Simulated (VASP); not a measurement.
# Pt (I4_1/amd) in VASP: single point with PBE

Aim: the single point of Pt with PBE.

All numbers are computed with VASP 6.6.1; they aren't measurements. Logs are shortened: lines on timing, memory, paths and dates and some standing lists are left out, and cuts for length are marked.

## (1) The cell of the first run

The structure is tetragonal, space group I4_1/amd (No. 141). The conventional cell has a = 4.654 Å, b = 4.654 Å, c = 2.499 Å, α = 90.00°, β = 90.00°, γ = 90.00°. Within 3.2 Å of Pt (site symmetry -4m2) lie 10 Pt at 2.41 to 2.99 Å.

## (2) Single point, PBE

Contents of INCAR:

```
PREC = Accurate
ENCUT = 570
EDIFF = 1E-6
ISMEAR = -1
SIGMA = 0.05
LREAL = F
LASPH = T
NELM = 120
ALGO = Normal
ISIF = 2
LWAVE = F
LCHARG = F
GGA = PE
NBANDS = 25
GGA_COMPAT = F
```

Contents of KPOINTS:

```
Automatic mesh
0
Gamma
  17 17 17
```

Contents of POSCAR:

```
Pt
1.0
   -2.3269035162      2.3269035162      1.2493734650
    2.3269035162     -2.3269035162      1.2493734650
    2.3269035162      2.3269035162     -1.2493734650
Pt
2
Direct
   -0.3750000000     -0.1250000000     -0.2500000000
    0.3750000000      0.1250000000      0.2500000000
```

Potentials or basis: VASP PAW PBE potentials, release 64 (Pt_sv_GW).

Command:

```console
$ cat potpaw_PBE.64/Pt_sv_GW/POTCAR > POTCAR
$ mpirun -np 1 vasp_std > vasp.out
```

OUTCAR:

```text
PREC = Accurate
   ENCUT = 570
   EDIFF = 1E-6
   ISMEAR = -1
   LREAL = F
   LASPH = T
   NELM = 120
   ISIF = 2
   GGA = PE

 ion  position               nearest neighbor table
   1  0.625  0.875  0.750-   2 2.41   2 2.41   2 2.41   2 2.41   2 2.99   2 2.99   2 2.99   2 2.99

   2  0.375  0.125  0.250-   1 2.41   1 2.41   1 2.41   1 2.41   1 2.99   1 2.99   1 2.99   1 2.99

  LATTYP: Found a body centered tetragonal cell.
 ALAT       =     4.6538070324
 C/A-ratio  =     0.5369253415

  Lattice vectors:

 A1 = (  -2.3269035162,   2.3269035162,   1.2493734650)
 A2 = (   2.3269035162,  -2.3269035162,   1.2493734650)
 A3 = (   2.3269035162,   2.3269035162,  -1.2493734650)

Analysis of symmetry for initial positions (statically):
=====================================================================
 Subroutine PRICEL returns:
 Original cell was already a primitive cell.

 Routine SETGRP: Setting up the symmetry group for a
 body centered tetragonal supercell.

 Subroutine GETGRP returns: Found 16 space group operations
 (whereof  4 operations were pure point group operations)
 out of a pool of 16 trial point group operations.

The static configuration has the point symmetry C_2h.
 The point group associated with its full space group is D_4h.

Analysis of symmetry for dynamics (positions and initial velocities):
=====================================================================
 Subroutine PRICEL returns:
 Original cell was already a primitive cell.

 Routine SETGRP: Setting up the symmetry group for a
 body centered tetragonal supercell.

 Subroutine GETGRP returns: Found 16 space group operations
 (whereof  4 operations were pure point group operations)
 out of a pool of 16 trial point group operations.

The dynamic configuration has the point symmetry C_2h.
 The point group associated with its full space group is D_4h.

 Subroutine INISYM returns: Found 16 space group operations
 (whereof  4 operations are pure point group operations),
 and found     1 'primitive' translations

----------------------------------------------------------------------------------------

                                     Primitive cell

  volume of cell :      27.0588

  direct lattice vectors                    reciprocal lattice vectors
    -2.326903516  2.326903516  1.249373465     0.000000000  0.214877839  0.400200592
     2.326903516 -2.326903516  1.249373465     0.214877839  0.000000000  0.400200592
     2.326903516  2.326903516 -1.249373465     0.214877839  0.214877839  0.000000000

  length of vectors
     3.519928125  3.519928125  3.519928125     0.454238923  0.454238923  0.303883155

  position of ions in fractional coordinates (direct lattice)
     0.625000000  0.875000000  0.750000000
     0.375000000  0.125000000  0.250000000

  ion indices of the primitive-cell ions
   primitive index   ion index
                 1           1
                 2           2

----------------------------------------------------------------------------------------

 KPOINTS: Automatic mesh

Automatic generation of k-mesh.
 Grid dimensions read from file:
 generate k-points for:   17   17   17

 Generating k-lattice:

  Cartesian coordinates                     Fractional coordinates (reciprocal lattice)
     0.000000000  0.012639873  0.023541211     0.058823529  0.000000000  0.000000000
     0.012639873  0.000000000  0.023541211     0.000000000  0.058823529  0.000000000
     0.012639873  0.012639873  0.000000000     0.000000000  0.000000000  0.058823529

  Length of vectors
     0.026719937  0.026719937  0.017875480

  Shift w.r.t. Gamma in fractional coordinates (k-lattice)
     0.000000000  0.000000000  0.000000000

 Subroutine IBZKPT returns following result:
 ===========================================

 Found    405 irreducible k-points:

 Following reciprocal coordinates:
            Coordinates               Weight
  0.000000  0.000000  0.000000      1.000000
  0.058824  0.000000 -0.000000      8.000000
  0.117647  0.000000 -0.000000      8.000000
  0.176471  0.000000 -0.000000      8.000000
  0.235294  0.000000 -0.000000      8.000000
  0.294118  0.000000  0.000000      8.000000
[... 16 lines left out ...]
 -0.176471  0.058824 -0.000000     16.000000
 -0.117647  0.058824  0.000000     16.000000
 [... further k-points ...]
   k-points           NKPTS =    405   k-points in BZ     NKDIM =    405   number of bands    NBANDS=     25
   number of dos      NEDOS =    301   number of ions     NIONS =      2
   total plane-waves  NPLWV =  21952
   dimension x,y,z NGX =    28 NGY =   28 NGZ =   28
   dimension x,y,z NGXF=    56 NGYF=   56 NGZF=   56
   ions per type =               2
   NGX,Y,Z   is equivalent  to a cutoff of  13.22, 13.22, 13.22 a.u.
   NGXF,Y,Z  is equivalent  to a cutoff of  26.45, 26.45, 26.45 a.u.
 SYSTEM =  unknown system
   PREC   = accura    normal or accurate (medium, high low for compatibility)
   ISTART =      0    job   : 0-new  1-cont  2-samecut
   ICHARG =      2    charge: 1-file 2-atom 10-const
   ISPIN  =      1    spin polarized calculation?
   LNONCOLLINEAR =      F non collinear calculations
   LSORBIT =      F    spin-orbit coupling
   LASPH  =      T    aspherical Exc in radial PAW
   ENCUT  =  570.0 eV  41.89 Ry    6.47 a.u.   6.85  6.85  6.85*2*pi/ulx,y,z
   NELM   =    120;   NELMIN=  2; NELMDL= -5     # of ELM steps
   EDIFF  = 0.1E-05   stopping-criterion for ELM
   LREAL  =      F    real-space projection
   EDIFFG = 0.1E-04   stopping-criterion for IOM
   NSW    =      0    number of steps for IOM
   IBRION =     -1    ionic relax: 0-MD 1-quasi-New 2-CG
   NFREE  =      0    steps in history (QN), initial steepest desc. (CG)
   ISIF   =      2    stress and relaxation
   ISYM   =      2    0-nonsym 1-usesym 2-fastsym
   POTIM  = 0.5000    time-step for ionic-motion
   TEBEG  =    0.0;   TEEND  =   0.0 temperature during run
   PSTRESS=    0.0 pullay stress
   NELECT =      36.0000    total number of electrons
   NUPDOWN=      -1.0000    fix difference up-down
   EMIN   =  10.00;   EMAX   =-10.00  energy-range for DOS
   EFERMI =   0.00;   METHOD = LEGACY
   ISMEAR =    -1;   SIGMA  =   0.05  broadening in eV -4-tet -1-fermi 0-gaus
   EFERMI_NEDOS =   21; number of points for ismear=-14 and -15
   IALGO  =     38    algorithm
   IMIX   =      4    mixing-type and parameters
     AMIX     =   0.40;   BMIX     =  1.00
     AMIX_MAG =   1.60;   BMIX_MAG =  1.00
  volume/ion in A,a.u.               =      13.53        91.30
  Fermi-wavevector in a.u.,A,eV,Ry     =   1.800553  3.402552 44.109983  3.241992
  Thomas-Fermi vector in A             =   2.861257
   LORBIT       =      0    0 simple, 1 ext, 2 COOP (PROOUT), +10 PAW based schemes
   GGA     = PE    functional components
   LHFCALC =     F    Hartree Fock is set to
   AEXX    =    0.0000 exact exchange contribution
   IVDW    =     0    specifies the selected vdW correction
   LEPSILON=     F    determine dielectric tensor
   LRPA    =     F    only Hartree local field effects (RPA)
 non-spin polarized calculation
  energy-cutoff  :      570.00
  volume of cell :       27.06
 maximum number of plane-waves:       853
   NGX = 13   NGY = 13   NGZ = 13

 number of electron      35.9999999 magnetization

 Free energy of the ion-electron system (eV)
  ---------------------------------------------------
  ext. energy  EPLUGINS =         0.00000000
  ---------------------------------------------------
  free energy    TOTEN  =        -9.92970128 eV

  energy without entropy =       -9.91839532  energy(sigma->0) =       -9.92404830

 E-fermi :  12.8869     XC(G=0): -14.7218

 val. band max:       12.8866267218   @ k =  -0.1765   0.1765   0.0000
 cond. band min:      12.8887549882   @ k =   0.4118   0.2353   0.0588
 fundamental gap:      0.0021282664
 Fermi energy:        12.8868555074

 k-point     1 :       0.0000    0.0000    0.0000
  band No.  band energies     occupation
      1     -86.3263      2.00000
      2     -86.1675      2.00000
      3     -40.9374      2.00000
      4     -40.9374      2.00000
      5     -40.0922      2.00000
      6     -40.0785      2.00000
[... 17 lines left out ...]
     24      29.5480      0.00000
     25      29.9231      0.00000

 k-point     2 :       0.0588    0.0000   -0.0000
  band No.  band energies     occupation
      1     -86.3234      2.00000
      2     -86.1659      2.00000
      3     -40.9344      2.00000
      4     -40.9258      2.00000
      5     -40.1217      2.00000
      6     -40.1053      2.00000
[... 17 lines left out ...]
     24      29.8291      0.00000
     25      29.8632      0.00000

 k-point     3 :       0.1176    0.0000   -0.0000
  band No.  band energies     occupation
      1     -86.3156      2.00000
      2     -86.1647      2.00000
      3     -40.9280      2.00000
      4     -40.8943      2.00000
      5     -40.2008      2.00000
      6     -40.1803      2.00000
[... 17 lines left out ...]
     24      29.7415      0.00000
     25      30.6996      0.00000

 k-point     4 :       0.1765    0.0000   -0.0000
  band No.  band energies     occupation
      1     -86.3034      2.00000
      2     -86.1631      2.00000
      3     -40.9184      2.00000
      4     -40.8479      2.00000
      5     -40.3173      2.00000
      6     -40.2872      2.00000
[... 17 lines left out ...]
     24      29.6563      0.00000
     25      30.4855      0.00000

 k-point     5 :       0.2353    0.0000   -0.0000
  band No.  band energies     occupation
      1     -86.2878      2.00000
      2     -86.1616      2.00000
      3     -40.9067      2.00000
      4     -40.7975      2.00000
      5     -40.4556      2.00000
      6     -40.4027      2.00000
[... 17 lines left out ...]
     24      28.9434      0.00000
     25      29.8649      0.00000

 k-point     6 :       0.2941    0.0000    0.0000
  band No.  band energies     occupation
      1     -86.2714      2.00000
      2     -86.1606      2.00000
      3     -40.8941      2.00000
      4     -40.7711      2.00000
      5     -40.5938      2.00000
      6     -40.4917      2.00000
[... 17 lines left out ...]
     24      28.8366      0.00000
     25      30.2531      0.00000
[... 393 lines left out ...]
 k-point    21 :      -0.2941    0.0588    0.0000
  band No.  band energies     occupation
      1     -86.2826      2.00000
      2     -86.1670      2.00000
      3     -40.9073      2.00000
      4     -40.7504      2.00000
      5     -40.4768      2.00000
      6     -40.3870      2.00000
[... 17 lines left out ...]
     24      28.9274      0.00000
     25      30.5541      0.00000

 k-point    22 :      -0.2353    0.0588    0.0000
  band No.  band energies     occupation
      1     -86.2984      2.00000
      2     -86.1680      2.00000
      3     -40.9179      2.00000
      4     -40.8032      2.00000
      5     -40.3410      2.00000
      6     -40.2800      2.00000
[... 17 lines left out ...]
     24      29.2702      0.00000
     25      30.2746      0.00000

 k-point    23 :      -0.1765    0.0588   -0.0000
  band No.  band energies     occupation
      1     -86.3116      2.00000
      2     -86.1687      2.00000
      3     -40.9261      2.00000
      4     -40.8595      2.00000
      5     -40.2256      2.00000
      6     -40.1771      2.00000
[... 17 lines left out ...]
     24      29.7038      0.00000
     25      30.6216      0.00000

 k-point    24 :      -0.1176    0.0588    0.0000
  band No.  band energies     occupation
      1     -86.3208      2.00000
      2     -86.1687      2.00000
      3     -40.9302      2.00000
      4     -40.9043      2.00000
      5     -40.1445      2.00000
      6     -40.1039      2.00000
[... 17 lines left out ...]
     24      29.7881      0.00000
     25      29.8943      0.00000

 [... further k-points ...]

------------------------ aborting loop because EDIFF is reached ----------------------------------------

  FORCE on cell =-STRESS in cart. coord.  units (eV):
  Direction    XX          YY          ZZ          XY          YZ          ZX
  --------------------------------------------------------------------------------------
  -------------------------------------------------------------------------------------
  Total       15.2357320     15.2357320     15.2100016      0.0000000      0.0000000     -0.0000000
  in kB      902.1211923    902.1211923    900.5976735      0.0000000      0.0000000     -0.0000000
  external PRESSURE =     901.6133527 kB  Pullay stress =       0.0000000 kB

 VOLUME and BASIS-vectors are now :
 -----------------------------------------------------------------------------
  energy-cutoff  :      570.00
  volume of cell :       27.06
      direct lattice vectors                 reciprocal lattice vectors
    -2.326903516  2.326903516  1.249373465     0.000000000  0.214877839  0.400200592
     2.326903516 -2.326903516  1.249373465     0.214877839  0.000000000  0.400200592
     2.326903516  2.326903516 -1.249373465     0.214877839  0.214877839  0.000000000

 POSITION                                       TOTAL-FORCE (eV/Angst)
 -----------------------------------------------------------------------------------
      2.32690      1.16345      0.93703         0.000000     -0.000000      0.000000
      0.00000      1.16345      0.31234        -0.000000      0.000000     -0.000000
 -----------------------------------------------------------------------------------
    total drift:                               -0.000000      0.000000     -0.000000

  FREE ENERGIE OF THE ION-ELECTRON SYSTEM (eV)
  ---------------------------------------------------
  free  energy   TOTEN  =        -9.9297012833 eV

  energy  without entropy=       -9.9183953153  energy(sigma->0) =       -9.92404830
```

Run time: 4 min. Hardware: 1 thread of Intel Xeon Platinum 8259CL at 2.50GHz (Skylake/Cascade Lake), shared host; peak memory 0.37 GiB.

Results:

| Property | Result |
| --- | --- |
| Free energy | -9.9297 eV |
| Pressure | 90.2 GPa |
| Band gap on the k mesh | zero (bands 18 and 19 overlap by 2.63 eV) |

Caveat: the cell stands under pressure; spin-orbit coupling is left out, which moves the levels of the heavy elements.
